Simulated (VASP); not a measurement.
# Ir (Fm-3m) in VASP: a series of runs, part 2 of 2

VASP 6.6.1. The steps go on from the part before.

### 3 Single point, LDA

File INCAR:

```
SYSTEM = Ir
PREC     = Accurate       ! precision mode
ENCUT    = 500            ! plane-wave cutoff, eV
EDIFF    = 1E-6           ! SCF threshold, eV
ISMEAR   = -1             ! smearing method
SIGMA    = 0.15           ! smearing width, eV
LREAL    = .FALSE.        ! projectors in reciprocal space
LASPH    = .TRUE.         ! aspherical terms in the spheres
NELM     = 120            ! most SCF steps
ALGO     = Normal         ! electronic algorithm
ISIF     = 2              ! what is computed and relaxed
LWAVE    = .FALSE.        ! write WAVECAR
LCHARG   = .TRUE.         ! write CHGCAR
LELF     = .TRUE.         ! ELF
LVHAR    = .TRUE.       
NBANDS   = 10             ! bands
GGA_COMPAT= .FALSE.
```

File KPOINTS:

```
Automatic mesh
0
G
  16 16 16
  0 0 0
```

File POSCAR:

```
Ir
1.0
    0.0000000000      1.9068279303      1.9068279303
    1.9068279303      0.0000000000      1.9068279303
    1.9068279303      1.9068279303      0.0000000000
Ir
1
Direct
    0.0000000000      0.0000000000      0.0000000000
```

Potentials or basis: VASP PAW LDA potentials, release 64 (Ir).

The run is started by

```
$ cat potpaw_LDA.64/Ir/POTCAR > POTCAR
$ mpirun -np 1 vasp_std > vasp.out
```

OUTCAR:

```text
SYSTEM = Ir
   PREC = Accurate
   ENCUT = 500
   EDIFF = 1E-6
   ISMEAR = -1
   LREAL = .FALSE.
   LASPH = .TRUE.
   NELM = 120
   ISIF = 2

 ion  position               nearest neighbor table
   1  0.000  0.000  0.000-

  LATTYP: Found a face centered cubic cell.
 ALAT       =     3.8136558606

  Lattice vectors:

 A1 = (   0.0000000000,   1.9068279303,   1.9068279303)
 A2 = (   1.9068279303,   0.0000000000,   1.9068279303)
 A3 = (   1.9068279303,   1.9068279303,   0.0000000000)

Analysis of symmetry for initial positions (statically):
=====================================================================
 Subroutine PRICEL returns:
 Original cell was already a primitive cell.

 Routine SETGRP: Setting up the symmetry group for a
 face centered cubic supercell.

 Subroutine GETGRP returns: Found 48 space group operations
 (whereof 48 operations were pure point group operations)
 out of a pool of 48 trial point group operations.

The static configuration has the point symmetry O_h .

Analysis of symmetry for dynamics (positions and initial velocities):
=====================================================================
 Subroutine PRICEL returns:
 Original cell was already a primitive cell.

 Routine SETGRP: Setting up the symmetry group for a
 face centered cubic supercell.

 Subroutine GETGRP returns: Found 48 space group operations
 (whereof 48 operations were pure point group operations)
 out of a pool of 48 trial point group operations.

The dynamic configuration has the point symmetry O_h .

 Subroutine INISYM returns: Found 48 space group operations
 (whereof 48 operations are pure point group operations),
 and found     1 'primitive' translations

----------------------------------------------------------------------------------------

                                     Primitive cell

  volume of cell :      13.8664

  direct lattice vectors                    reciprocal lattice vectors
     0.000000000  1.906827930  1.906827930    -0.262215584  0.262215584  0.262215584
     1.906827930  0.000000000  1.906827930     0.262215584 -0.262215584  0.262215584
     1.906827930  1.906827930  0.000000000     0.262215584  0.262215584 -0.262215584

  length of vectors
     2.696661920  2.696661920  2.696661920     0.454170715  0.454170715  0.454170715

  position of ions in fractional coordinates (direct lattice)
     0.000000000  0.000000000  0.000000000

  ion indices of the primitive-cell ions
   primitive index   ion index
                 1           1

----------------------------------------------------------------------------------------

 KPOINTS: Automatic mesh

Automatic generation of k-mesh.
 Grid dimensions read from file:
 generate k-points for:   16   16   16

 Generating k-lattice:

  Cartesian coordinates                     Fractional coordinates (reciprocal lattice)
    -0.016388474  0.016388474  0.016388474     0.062500000  0.000000000  0.000000000
     0.016388474 -0.016388474  0.016388474     0.000000000  0.062500000  0.000000000
     0.016388474  0.016388474 -0.016388474     0.000000000  0.000000000  0.062500000

  Length of vectors
     0.028385670  0.028385670  0.028385670

  Shift w.r.t. Gamma in fractional coordinates (k-lattice)
     0.000000000  0.000000000  0.000000000

 Subroutine IBZKPT returns following result:
 ===========================================

 Found    145 irreducible k-points:

 Following reciprocal coordinates:
            Coordinates               Weight
  0.000000  0.000000  0.000000      1.000000
  0.062500  0.000000  0.000000      8.000000
  0.125000  0.000000  0.000000      8.000000
  0.187500  0.000000  0.000000      8.000000
  0.250000  0.000000  0.000000      8.000000
  0.312500  0.000000  0.000000      8.000000
[... 16 lines left out ...]
 -0.125000  0.062500  0.000000     24.000000
 -0.062500  0.062500  0.000000     12.000000
 [... further k-points ...]
   k-points           NKPTS =    145   k-points in BZ     NKDIM =    145   number of bands    NBANDS=     10
   number of dos      NEDOS =    301   number of ions     NIONS =      1
   total plane-waves  NPLWV =   8000
   dimension x,y,z NGX =    20 NGY =   20 NGZ =   20
   dimension x,y,z NGXF=    40 NGYF=   40 NGZF=   40
   ions per type =               1
   NGX,Y,Z   is equivalent  to a cutoff of  12.33, 12.33, 12.33 a.u.
   NGXF,Y,Z  is equivalent  to a cutoff of  24.66, 24.66, 24.66 a.u.
 SYSTEM =  Ir
   PREC   = accura    normal or accurate (medium, high low for compatibility)
   ISTART =      0    job   : 0-new  1-cont  2-samecut
   ICHARG =      2    charge: 1-file 2-atom 10-const
   ISPIN  =      1    spin polarized calculation?
   LNONCOLLINEAR =      F non collinear calculations
   LSORBIT =      F    spin-orbit coupling
   LASPH  =      T    aspherical Exc in radial PAW
   ENCUT  =  500.0 eV  36.75 Ry    6.06 a.u.   4.92  4.92  4.92*2*pi/ulx,y,z
   NELM   =    120;   NELMIN=  2; NELMDL= -5     # of ELM steps
   EDIFF  = 0.1E-05   stopping-criterion for ELM
   LREAL  =      F    real-space projection
   EDIFFG = 0.1E-04   stopping-criterion for IOM
   NSW    =      0    number of steps for IOM
   IBRION =     -1    ionic relax: 0-MD 1-quasi-New 2-CG
   NFREE  =      0    steps in history (QN), initial steepest desc. (CG)
   ISIF   =      2    stress and relaxation
   ISYM   =      2    0-nonsym 1-usesym 2-fastsym
   POTIM  = 0.5000    time-step for ionic-motion
   TEBEG  =    0.0;   TEEND  =   0.0 temperature during run
   PSTRESS=    0.0 pullay stress
   NELECT =       9.0000    total number of electrons
   NUPDOWN=      -1.0000    fix difference up-down
   EMIN   =  10.00;   EMAX   =-10.00  energy-range for DOS
   EFERMI =   0.00;   METHOD = LEGACY
   ISMEAR =    -1;   SIGMA  =   0.15  broadening in eV -4-tet -1-fermi 0-gaus
   EFERMI_NEDOS =   21; number of points for ismear=-14 and -15
   IALGO  =     38    algorithm
   IMIX   =      4    mixing-type and parameters
     AMIX     =   0.40;   BMIX     =  1.00
     AMIX_MAG =   1.60;   BMIX_MAG =  1.00
  volume/ion in A,a.u.               =      13.87        93.58
  Fermi-wavevector in a.u.,A,eV,Ry     =   1.417427  2.678549 27.335472  2.009101
  Thomas-Fermi vector in A             =   2.538659
   LORBIT       =      0    0 simple, 1 ext, 2 COOP (PROOUT), +10 PAW based schemes
   GGA     = CA    functional components
   LHFCALC =     F    Hartree Fock is set to
   AEXX    =    0.0000 exact exchange contribution
   IVDW    =     0    specifies the selected vdW correction
   LEPSILON=     F    determine dielectric tensor
   LRPA    =     F    only Hartree local field effects (RPA)
 non-spin polarized calculation
  energy-cutoff  :      500.00
  volume of cell :       13.87
 maximum number of plane-waves:       363
   NGX =  9   NGY =  9   NGZ =  9

 number of electron       9.0000001 magnetization

 Free energy of the ion-electron system (eV)
  ---------------------------------------------------
  ext. energy  EPLUGINS =         0.00000000
  ---------------------------------------------------
  free energy    TOTEN  =       -10.35511857 eV

  energy without entropy =      -10.28131298  energy(sigma->0) =      -10.31821577

 E-fermi :  10.6551     XC(G=0): -14.2549

 val. band max:       10.6340587905   @ k =   0.5000   0.3750   0.0000
 cond. band min:      10.6599323048   @ k =  -0.3750   0.1875   0.0000
 fundamental gap:      0.0258735143
 Fermi energy:        10.6550837584

 k-point     1 :       0.0000    0.0000    0.0000
  band No.  band energies     occupation
      1      -0.6556      2.00000
      2       6.6328      2.00000
      3       6.6328      2.00000
      4       6.6328      2.00000
      5       9.4476      1.99936
      6       9.4476      1.99936
      7      24.9676      0.00000
      8      30.6269      0.00000
      9      30.6269      0.00000
     10      30.6269      0.00000
[... 287 lines left out ...]
 k-point    24 :      -0.0625    0.0625    0.0000
  band No.  band energies     occupation
      1      -0.1882      2.00000
      2       6.3646      2.00000
      3       6.8187      2.00000
      4       6.8744      2.00000
      5       9.1785      1.99989
      6       9.4734      1.99924
      7      25.7715      0.00000
      8      28.9107      0.00000
      9      30.8262      0.00000
     10      31.6771      0.00000

 [... further k-points ...]

------------------------ aborting loop because EDIFF is reached ----------------------------------------

  FORCE on cell =-STRESS in cart. coord.  units (eV):
  Direction    XX          YY          ZZ          XY          YZ          ZX
  --------------------------------------------------------------------------------------
  -------------------------------------------------------------------------------------
  Total        0.2215830      0.2215830      0.2215830      0.0000000      0.0000000     -0.0000000
  in kB       25.6025074     25.6025074     25.6025074      0.0000000      0.0000000     -0.0000000
  external PRESSURE =      25.6025074 kB  Pullay stress =       0.0000000 kB

 VOLUME and BASIS-vectors are now :
 -----------------------------------------------------------------------------
  energy-cutoff  :      500.00
  volume of cell :       13.87
      direct lattice vectors                 reciprocal lattice vectors
     0.000000000  1.906827930  1.906827930    -0.262215584  0.262215584  0.262215584
     1.906827930  0.000000000  1.906827930     0.262215584 -0.262215584  0.262215584
     1.906827930  1.906827930  0.000000000     0.262215584  0.262215584 -0.262215584

 POSITION                                       TOTAL-FORCE (eV/Angst)
 -----------------------------------------------------------------------------------
      0.00000      0.00000      0.00000         0.000000      0.000000      0.000000
 -----------------------------------------------------------------------------------
    total drift:                                0.000000      0.000000     -0.000000

  FREE ENERGIE OF THE ION-ELECTRON SYSTEM (eV)
  ---------------------------------------------------
  free  energy   TOTEN  =       -10.3551185663 eV

  energy  without entropy=      -10.2813129775  energy(sigma->0) =      -10.31821577
```

Wall time 26 s (1 thread of Intel Xeon 8259CL, shared host); peak memory 0.13 GiB.

Results:

| Item | Value |
| --- | --- |
| Free energy | -10.3551 eV |
| Pressure | 2.6 GPa |
| Band gap on the k mesh | zero (an odd number of electrons rules out a gap without spin polarisation) |

Caveat: spin-orbit coupling is left out, which moves the levels of the heavy elements.

### 4 Relaxation of cell and atoms, LDA

This run uses another cell than the first one, of 13.89 Å³/atom.

File INCAR:

```
PREC = Accurate
ENCUT = 500
EDIFF = 1E-7
ISMEAR = 0
SIGMA = 0.1
LREAL = F
LASPH = T
NELM = 120
ALGO = Normal
ISIF = 3
LWAVE = F
LCHARG = F
GGA = CA
IBRION = 2
NSW = 100
EDIFFG = -0.002
GGA_COMPAT = F
NELMIN = 4
```

File KPOINTS:

```
Automatic mesh
0
Gamma
  14 14 14
```

File POSCAR:

```
Ir
1.0
    0.0000000000      1.9078981113      1.9078981113
    1.9078981113      0.0000000000      1.9078981113
    1.9078981113      1.9078981113      0.0000000000
Ir
1
Direct
    0.0000000000      0.0000000000      0.0000000000
```

Potentials or basis: VASP PAW LDA potentials, release 64 (Ir).

The run is started by

```
$ cat potpaw_LDA.64/Ir/POTCAR > POTCAR
$ mpirun -np 1 vasp_std > vasp.out
```

OUTCAR:

```text
PREC = Accurate
   ENCUT = 500
   EDIFF = 1E-7
   ISMEAR = 0
   LREAL = F
   LASPH = T
   NELM = 120
   ISIF = 3
   GGA = CA
   IBRION = 2
   NSW = 100
   EDIFFG = -0.002
   NELMIN = 4

 ion  position               nearest neighbor table
   1  0.000  0.000  0.000-

  LATTYP: Found a face centered cubic cell.
 ALAT       =     3.8157962226

  Lattice vectors:

 A1 = (   0.0000000000,   1.9078981113,   1.9078981113)
 A2 = (   1.9078981113,   0.0000000000,   1.9078981113)
 A3 = (   1.9078981113,   1.9078981113,   0.0000000000)

Analysis of symmetry for initial positions (statically):
=====================================================================
 Subroutine PRICEL returns:
 Original cell was already a primitive cell.

 Routine SETGRP: Setting up the symmetry group for a
 face centered cubic supercell.

 Subroutine GETGRP returns: Found 48 space group operations
 (whereof 48 operations were pure point group operations)
 out of a pool of 48 trial point group operations.

The static configuration has the point symmetry O_h .

Analysis of symmetry for dynamics (positions and initial velocities):
[... 167 lines left out ...]
  in kB       12.4987421     12.4987421     12.4987421      0.0000000      0.0000000      0.0000000
  external PRESSURE =      12.4987421 kB  Pullay stress =       0.0000000 kB
[... 57 lines left out ...]
--------------------------------------- Ionic step        3  -------------------------------------------

 number of electron       9.0000001 magnetization

 Free energy of the ion-electron system (eV)
  ---------------------------------------------------
  ext. energy  EPLUGINS =         0.00000000
  ---------------------------------------------------
  free energy    TOTEN  =       -10.31796858 eV

  energy without entropy =      -10.31013841  energy(sigma->0) =      -10.31405349

 E-fermi :  10.4690     XC(G=0): -14.2282

 val. band max:       10.4657644046   @ k =   0.3571   0.3571   0.0000
 cond. band min:      10.4767768158   @ k =  -0.2143   0.3571   0.1429
 fundamental gap:      0.0110124112
 Fermi energy:        10.4689674333

 k-point     1 :       0.0000    0.0000    0.0000
  band No.  band energies     occupation
      1      -0.6890      2.00000
      2       6.5714      2.00000
      3       6.5714      2.00000
      4       6.5714      2.00000
      5       9.3636      2.00000
      6       9.3636      2.00000
      7      24.8945      0.00000
      8      30.5242      0.00000
[... 243 lines left out ...]
 k-point    24 :       0.2857    0.1429    0.0000
  band No.  band energies     occupation
      1       2.0927      2.00000
      2       5.2020      2.00000
      3       6.9653      2.00000
      4       7.7228      2.00000
      5       9.1104      2.00000
      6      10.3320      1.94732
      7      25.6164      0.00000
      8      28.5426      0.00000

 [... further k-points ...]

------------------------ aborting loop because EDIFF is reached ----------------------------------------

  FORCE on cell =-STRESS in cart. coord.  units (eV):
  Direction    XX          YY          ZZ          XY          YZ          ZX
  --------------------------------------------------------------------------------------
  -------------------------------------------------------------------------------------
  Total       -0.0006618     -0.0006618     -0.0006618      0.0000000      0.0000000      0.0000000
  in kB       -0.0761058     -0.0761058     -0.0761058      0.0000000      0.0000000      0.0000000
  external PRESSURE =      -0.0761058 kB  Pullay stress =       0.0000000 kB
[... 16 lines left out ...]
  FREE ENERGIE OF THE ION-ELECTRON SYSTEM (eV)
  ---------------------------------------------------
  free  energy   TOTEN  =       -10.3179685761 eV

  energy  without entropy=      -10.3101384077  energy(sigma->0) =      -10.31405349

 reached required accuracy - stopping structural energy minimisation
```

CONTCAR:

```text
Ir
   1.00000000000000
    -0.0000000000000000    1.9098618119060331    1.9098618119060331
     1.9098618119060331    0.0000000000000000    1.9098618119060331
     1.9098618119060331    1.9098618119060331    0.0000000000000000
  Ir
     1
Direct
     0.0000000000000000    0.0000000000000000    0.0000000000000000

  0.00000000E+00  0.00000000E+00  0.00000000E+00
```

It took 34 s on 1 thread of Intel Xeon 8259CL, shared host; peak memory 0.14 GiB.

Results:

```yaml
Free_energy: -10.3180 eV
Relaxed_volume: 13.93 Å³/atom
Relaxed_cell: a = 2.701 Å, b = 2.701 Å, c = 2.701 Å, α = 60.00°, β = 60.00°, γ = 60.00°
Space_group_after_relaxing_to_0.1_Å: Fm-3m (No. 225)
Energy_gained_by_relaxing: 0.2 meV/atom
Ionic_steps: 3
Pressure_after_relaxing: 0.0 GPa
Band_gap_on_the_k_mesh: zero (an odd number of electrons rules out a gap without spin polarisation)
```

The path:
```
step  energy change (eV)  largest force (eV/Å)  pressure (GPa)  volume (Å³)
   1              0.0000                0.0000            1.25        13.89
   2              0.0026                0.0000           -4.93        14.11
   3             -0.0002                0.0000           -0.01        13.93
```

Final structure:
```
CELL_PARAMETERS angstrom
0.00000 1.90986 1.90986
1.90986 0.00000 1.90986
1.90986 1.90986 0.00000
ATOMIC_POSITIONS crystal
Ir 0.00000 0.00000 0.00000
```

Caveat: spin-orbit coupling is left out, which moves the levels of the heavy elements.

### 5 Overview

| task | cell | k mesh | smearing | gap on the mesh (eV) | pressure (GPa) |
| --- | --- | --- | --- | --- | --- |
| single point | a = 2.695 Å, angles 60.0°, 1 atom | 14 × 14 × 14 | gaussian 0.1 eV | none | 2.6 |
| single point | a = 2.697 Å, angles 60.0°, 1 atom | 16 × 16 × 16 | fermi-dirac 0.15 eV | none | 2.6 |
| relaxation of cell and atoms | relaxed from a = 2.698 Å, angles 60.0°, 1 atom | 14 × 14 × 14 | gaussian 0.1 eV | none | 0.0 |

Alike in all rows: level LDA; potentials or basis VASP PAW LDA potentials, release 64 (Ir); no spin polarisation; cutoff (eV) 500.

Caveats: spin-orbit coupling is left out, which moves the levels of the heavy elements.

Total energies depend on the potentials used, so only differences within one code and one set of settings carry meaning.

The gap in the log of VASP goes by the Fermi energy; the results here count the filled bands.